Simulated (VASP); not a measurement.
# NaCl (Fm-3m) in VASP: further runs

NaCl is run at these levels: PBEsol+D3(BJ); tasks: single point.

Program: VASP 6.6.1. These are calculated values, not measurements. Logs are shortened: lines on timing, memory, paths and dates and some standing lists are left out, and cuts for length are marked.

## Step 1: The cell of the first run

Symmetry: Fm-3m, No. 225, cubic system. The conventional cell has a = 4.683 Å, b = 4.683 Å, c = 4.683 Å, α = 90.00°, β = 90.00°, γ = 90.00°. Within 3.1 Å of Na (site symmetry m-3m) lie 6 Cl at 2.34 Å. Within 3.1 Å of Cl (site symmetry m-3m) lie 6 Na at 2.34 Å.

## Step 2: Single point, PBEsol+D3(BJ)

INCAR

```
SYSTEM = NaCl
PREC     = Accurate       ! precision mode
ENCUT    = 500            ! plane-wave cutoff, eV
EDIFF    = 1E-6           ! SCF threshold, eV
ISMEAR   = 0              ! smearing method
SIGMA    = 0.02           ! smearing width, eV
LREAL    = .False.        ! projectors in reciprocal space
LASPH    = .True.         ! aspherical terms in the spheres
NELM     = 120            ! most SCF steps
ALGO     = Normal         ! electronic algorithm
ISIF     = 2              ! what is computed and relaxed
LWAVE    = .False.        ! write WAVECAR
LCHARG   = .False.        ! write CHGCAR
GGA      = PS             ! functional
IVDW     = 12             ! dispersion correction
NBANDS   = 14             ! bands
GGA_COMPAT= .False.
```

KPOINTS

```
Automatic mesh
0
Gamma
  12 12 12
  0 0 0
```

POSCAR

```
NaCl
1.0
    0.0000000000      2.3413172025      2.3413172025
    2.3413172025      0.0000000000      2.3413172025
    2.3413172025      2.3413172025      0.0000000000
Na Cl
1 1
Direct
    0.0000000000      0.0000000000      0.0000000000
    0.5000000000      0.5000000000      0.5000000000
```

Potentials or basis: VASP PAW PBE potentials, release 64 (Na_pv, Cl).

Command:

```sh
$ cat potpaw_PBE.64/Na_pv/POTCAR potpaw_PBE.64/Cl/POTCAR > POTCAR
$ mpirun -np 1 vasp_std > vasp.out
```

OUTCAR:

```text
SYSTEM = NaCl
   PREC = Accurate
   ENCUT = 500
   EDIFF = 1E-6
   ISMEAR = 0
   LREAL = .False.
   LASPH = .True.
   NELM = 120
   ISIF = 2
   GGA = PS
   IVDW = 12
 IVDW          = 12

 ion  position               nearest neighbor table
   1  0.000  0.000  0.000-   2 2.34   2 2.34   2 2.34   2 2.34   2 2.34   2 2.34
   2  0.500  0.500  0.500-   1 2.34   1 2.34   1 2.34   1 2.34   1 2.34   1 2.34

  LATTYP: Found a face centered cubic cell.
 ALAT       =     4.6826344050

  Lattice vectors:

 A1 = (   0.0000000000,   2.3413172025,   2.3413172025)
 A2 = (   2.3413172025,   0.0000000000,   2.3413172025)
 A3 = (   2.3413172025,   2.3413172025,   0.0000000000)

Analysis of symmetry for initial positions (statically):
=====================================================================
 Subroutine PRICEL returns:
 Original cell was already a primitive cell.

 Routine SETGRP: Setting up the symmetry group for a
 face centered cubic supercell.

 Subroutine GETGRP returns: Found 48 space group operations
 (whereof 48 operations were pure point group operations)
 out of a pool of 48 trial point group operations.

The static configuration has the point symmetry O_h .

Analysis of symmetry for dynamics (positions and initial velocities):
=====================================================================
 Subroutine PRICEL returns:
 Original cell was already a primitive cell.

 Routine SETGRP: Setting up the symmetry group for a
 face centered cubic supercell.

 Subroutine GETGRP returns: Found 48 space group operations
 (whereof 48 operations were pure point group operations)
 out of a pool of 48 trial point group operations.

The dynamic configuration has the point symmetry O_h .

 Subroutine INISYM returns: Found 48 space group operations
 (whereof 48 operations are pure point group operations),
 and found     1 'primitive' translations

----------------------------------------------------------------------------------------

                                     Primitive cell

  volume of cell :      25.6691

  direct lattice vectors                    reciprocal lattice vectors
     0.000000000  2.341317202  2.341317202    -0.213555002  0.213555002  0.213555002
     2.341317202  0.000000000  2.341317202     0.213555002 -0.213555002  0.213555002
     2.341317202  2.341317202  0.000000000     0.213555002  0.213555002 -0.213555002

  length of vectors
     3.311122542  3.311122542  3.311122542     0.369888114  0.369888114  0.369888114

  position of ions in fractional coordinates (direct lattice)
     0.000000000  0.000000000  0.000000000
     0.500000000  0.500000000  0.500000000

  ion indices of the primitive-cell ions
   primitive index   ion index
                 1           1
                 2           2

----------------------------------------------------------------------------------------

 KPOINTS: Automatic mesh

Automatic generation of k-mesh.
 Grid dimensions read from file:
 generate k-points for:   12   12   12

 Generating k-lattice:

  Cartesian coordinates                     Fractional coordinates (reciprocal lattice)
    -0.017796250  0.017796250  0.017796250     0.083333333  0.000000000  0.000000000
     0.017796250 -0.017796250  0.017796250     0.000000000  0.083333333  0.000000000
     0.017796250  0.017796250 -0.017796250     0.000000000  0.000000000  0.083333333

  Length of vectors
     0.030824009  0.030824009  0.030824009

  Shift w.r.t. Gamma in fractional coordinates (k-lattice)
     0.000000000  0.000000000  0.000000000

 Subroutine IBZKPT returns following result:
 ===========================================

 Found     72 irreducible k-points:

 Following reciprocal coordinates:
            Coordinates               Weight
  0.000000  0.000000  0.000000      1.000000
  0.083333  0.000000  0.000000      8.000000
  0.166667  0.000000  0.000000      8.000000
  0.250000  0.000000  0.000000      8.000000
  0.333333  0.000000  0.000000      8.000000
  0.416667  0.000000  0.000000      8.000000
[... 16 lines left out ...]
  0.500000  0.166667  0.000000     24.000000
 -0.416667  0.166667  0.000000     24.000000
 [... further k-points ...]
   k-points           NKPTS =     72   k-points in BZ     NKDIM =     72   number of bands    NBANDS=     14
   number of dos      NEDOS =    301   number of ions     NIONS =      2
   total plane-waves  NPLWV =  13824
   dimension x,y,z NGX =    24 NGY =   24 NGZ =   24
   dimension x,y,z NGXF=    48 NGYF=   48 NGZF=   48
   ions per type =               1   1
   NGX,Y,Z   is equivalent  to a cutoff of  12.05, 12.05, 12.05 a.u.
   NGXF,Y,Z  is equivalent  to a cutoff of  24.10, 24.10, 24.10 a.u.
 SYSTEM =  NaCl
   PREC   = accura    normal or accurate (medium, high low for compatibility)
   ISTART =      0    job   : 0-new  1-cont  2-samecut
   ICHARG =      2    charge: 1-file 2-atom 10-const
   ISPIN  =      1    spin polarized calculation?
   LNONCOLLINEAR =      F non collinear calculations
   LSORBIT =      F    spin-orbit coupling
   LASPH  =      T    aspherical Exc in radial PAW
   ENCUT  =  500.0 eV  36.75 Ry    6.06 a.u.   6.04  6.04  6.04*2*pi/ulx,y,z
   NELM   =    120;   NELMIN=  2; NELMDL= -5     # of ELM steps
   EDIFF  = 0.1E-05   stopping-criterion for ELM
   LREAL  =      F    real-space projection
   EDIFFG = 0.1E-04   stopping-criterion for IOM
   NSW    =      0    number of steps for IOM
   IBRION =     -1    ionic relax: 0-MD 1-quasi-New 2-CG
   NFREE  =      0    steps in history (QN), initial steepest desc. (CG)
   ISIF   =      2    stress and relaxation
   ISYM   =      2    0-nonsym 1-usesym 2-fastsym
   POTIM  = 0.5000    time-step for ionic-motion
   TEBEG  =    0.0;   TEEND  =   0.0 temperature during run
   PSTRESS=    0.0 pullay stress
   NELECT =      14.0000    total number of electrons
   NUPDOWN=      -1.0000    fix difference up-down
   EMIN   =  10.00;   EMAX   =-10.00  energy-range for DOS
   EFERMI =   0.00;   METHOD = LEGACY
   ISMEAR =     0;   SIGMA  =   0.02  broadening in eV -4-tet -1-fermi 0-gaus
   EFERMI_NEDOS =   21; number of points for ismear=-14 and -15
   IALGO  =     38    algorithm
   IMIX   =      4    mixing-type and parameters
     AMIX     =   0.40;   BMIX     =  1.00
     AMIX_MAG =   1.60;   BMIX_MAG =  1.00
  volume/ion in A,a.u.               =      12.83        86.61
  Fermi-wavevector in a.u.,A,eV,Ry     =   1.337562  2.527626 24.341804  1.789072
  Thomas-Fermi vector in A             =   2.466101
   LORBIT       =      0    0 simple, 1 ext, 2 COOP (PROOUT), +10 PAW based schemes
   GGA     = PS    functional components
   LHFCALC =     F    Hartree Fock is set to
   AEXX    =    0.0000 exact exchange contribution
   IVDW    =    12    specifies the selected vdW correction
   LEPSILON=     F    determine dielectric tensor
   LRPA    =     F    only Hartree local field effects (RPA)
 non-spin polarized calculation
 Gauss-broadening in eV      SIGMA  =   0.02
  energy-cutoff  :      500.00
  volume of cell :       25.67
 maximum number of plane-waves:       662
   NGX = 13   NGY = 13   NGZ = 13

 number of electron      14.0000005 magnetization

 Free energy of the ion-electron system (eV)
  ---------------------------------------------------
  ext. energy  EPLUGINS =         0.00000000
  ---------------------------------------------------
  free energy    TOTEN  =        -5.27377958 eV

  energy without entropy =       -5.27377958  energy(sigma->0) =       -5.27377958

 E-fermi :   4.1476     XC(G=0): -11.0321

 val. band max:        4.0239950822   @ k =   0.0000   0.0000   0.0000
 cond. band min:      10.4710038883   @ k =   0.5000   0.5000   0.0000
 fundamental gap:      6.4470088061
 Fermi energy:         4.1475679332

 k-point     1 :       0.0000    0.0000    0.0000
  band No.  band energies     occupation
      1     -16.4631      2.00000
      2     -16.4631      2.00000
      3     -16.4631      2.00000
      4     -10.8416      2.00000
      5       4.0240      2.00000
      6       4.0240      2.00000
      7       4.0240      2.00000
      8      12.1649      0.00000
      9      14.8997      0.00000
     10      14.8997      0.00000
     11      14.8997      0.00000
     12      18.0902      0.00000
     13      18.0902      0.00000
     14      20.3455      0.00000

 k-point     2 :       0.0833    0.0000    0.0000
  band No.  band energies     occupation
      1     -16.4910      2.00000
      2     -16.4641      2.00000
      3     -16.4641      2.00000
      4     -10.7445      2.00000
      5       3.6312      2.00000
      6       3.9588      2.00000
      7       3.9588      2.00000
      8      12.4989      0.00000
      9      14.6483      0.00000
     10      15.0774      0.00000
     11      15.0774      0.00000
     12      18.0581      0.00000
     13      18.0581      0.00000
     14      21.1080      0.00000

 k-point     3 :       0.1667    0.0000    0.0000
  band No.  band energies     occupation
      1     -16.5640      2.00000
      2     -16.4669      2.00000
      3     -16.4669      2.00000
      4     -10.4731      2.00000
      5       2.6814      2.00000
      6       3.7877      2.00000
      7       3.7877      2.00000
      8      12.8290      0.00000
      9      14.7603      0.00000
     10      15.5033      0.00000
     11      15.5033      0.00000
     12      18.1032      0.00000
     13      18.1032      0.00000
     14      22.8102      0.00000
[... 324 lines left out ...]
 k-point    23 :       0.5000    0.1667    0.0000
  band No.  band energies     occupation
      1     -16.7677      2.00000
      2     -16.5142      2.00000
      3     -16.4934      2.00000
      4      -9.2302      2.00000
      5      -0.0130      2.00000
      6       2.4676      2.00000
      7       3.0197      2.00000
      8      12.5670      0.00000
      9      15.1830      0.00000
     10      16.8314      0.00000
     11      17.3441      0.00000
     12      22.3829      0.00000
     13      22.5650      0.00000
     14      25.3050      0.00000

 k-point    24 :      -0.4167    0.1667    0.0000
  band No.  band energies     occupation
      1     -16.7736      2.00000
      2     -16.5232      2.00000
      3     -16.4868      2.00000
      4      -9.1861      2.00000
      5      -0.0746      2.00000
      6       2.3515      2.00000
      7       3.0551      2.00000
      8      12.7533      0.00000
      9      15.0484      0.00000
     10      16.7457      0.00000
     11      18.0026      0.00000
     12      21.1181      0.00000
     13      22.9753      0.00000
     14      24.9246      0.00000

 [... further k-points ...]

------------------------ aborting loop because EDIFF is reached ----------------------------------------

 Edisp (eV)   -0.68062

 E8    (eV) :    -0.4386

  FORCE on cell =-STRESS in cart. coord.  units (eV):
  Direction    XX          YY          ZZ          XY          YZ          ZX
  --------------------------------------------------------------------------------------
  -------------------------------------------------------------------------------------
  Total       7.33673     7.33673     7.33673     0.00000     0.00000    -0.00000
  in kB     457.93368   457.93368   457.93368     0.00000     0.00000    -0.00000
  external pressure =      457.93 kB  Pullay stress =        0.00 kB

 VOLUME and BASIS-vectors are now :
 -----------------------------------------------------------------------------
  energy-cutoff  :      500.00
  volume of cell :       25.67
      direct lattice vectors                 reciprocal lattice vectors
     0.000000000  2.341317202  2.341317202    -0.213555002  0.213555002  0.213555002
     2.341317202  0.000000000  2.341317202     0.213555002 -0.213555002  0.213555002
     2.341317202  2.341317202  0.000000000     0.213555002  0.213555002 -0.213555002

 POSITION                                       TOTAL-FORCE (eV/Angst)
 -----------------------------------------------------------------------------------
      0.00000      0.00000      0.00000         0.000000      0.000000      0.000000
      2.34132      2.34132      2.34132        -0.000000     -0.000000     -0.000000
 -----------------------------------------------------------------------------------
    total drift:                                0.000000     -0.000000     -0.000000

  FREE ENERGIE OF THE ION-ELECTRON SYSTEM (eV)
  ---------------------------------------------------
  free  energy   TOTEN  =        -5.9543994222 eV

  energy  without entropy=       -5.9543994222  energy(sigma->0) =       -5.95439942
```

Run time: 11 s. Hardware: 1 thread of Intel Xeon 8481C, shared host; peak memory 0.16 GiB.

Results:

```yaml
Free_energy: -5.9544 eV
Pressure: 45.8 GPa
Band_gap_on_the_k_mesh: 6.45 eV (least direct gap 7.84 eV)
Dispersion_energy_per_atom: -0.340 eV
```

Levels at points of the mesh, in eV from the valence-band top:
```csv
k point,band 3,band 4,band 5,band 6,band 7,band 8,band 9,band 10,band 11,band 12
"(0.00, 0.00, 0.00)",-20.49,-14.87,0.00,0.00,0.00,8.14,10.88,10.88,10.88,14.07
"(0.50, 0.00, 0.00)",-20.50,-13.22,-4.48,-0.85,-0.85,7.70,11.84,11.84,15.51,18.61
"(0.50, 0.50, 0.00)",-20.56,-13.33,-3.79,-1.40,-1.40,6.45,8.85,15.94,17.06,19.59
```

Caveat: the cell stands under pressure; the PAW data sets were made with another functional, which shifts forces and pressure a little.

## Step 3: Single point, PBEsol+D3(BJ)

INCAR

```
ALGO = Normal ; EDIFF = 1E-6
ENCUT = 500 ; GGA = PS
GGA_COMPAT = False ; ISIF = 2
ISMEAR = 0 ; IVDW = 12
LASPH = True ; LCHARG = True
LELF = True ; LREAL = False
LVHAR = True ; LWAVE = False
NBANDS = 14 ; NELM = 120
PREC = Accurate ; SIGMA = 0.02
```

KPOINTS

```
k-points
0
Gamma
  12 12 12
```

POSCAR is that of step 2.

Potentials or basis: VASP PAW PBE potentials, release 64 (Na_pv, Cl).

Command:

```sh
$ cat potpaw_PBE.64/Na_pv/POTCAR potpaw_PBE.64/Cl/POTCAR > POTCAR
$ mpirun -np 1 vasp_std > vasp.out
```

Run time: 16 s. Hardware: 1 thread of Intel Xeon (Emerald Rapids), shared host; peak memory 0.15 GiB.

It converged, with:

```yaml
Free_energy: -5.9544 eV
Pressure: 45.8 GPa
Band_gap_on_the_k_mesh: 6.45 eV (least direct gap 7.84 eV)
Dispersion_energy_per_atom: -0.340 eV
```

Levels at points of the mesh, in eV from the valence-band top:
| k point | band 5 | band 6 | band 7 | band 8 | band 9 | band 10 |
| --- | --- | --- | --- | --- | --- | --- |
| (0.00, 0.00, 0.00) | 0.00 | 0.00 | 0.00 | 8.14 | 10.88 | 10.88 |
| (0.50, 0.00, 0.00) | -4.48 | -0.85 | -0.85 | 7.70 | 11.84 | 11.84 |
| (0.50, 0.50, 0.00) | -3.79 | -1.40 | -1.40 | 6.45 | 8.85 | 15.94 |

Caveat: the cell stands under pressure; the PAW data sets were made with another functional, which shifts forces and pressure a little. A k mesh can miss the band edges.
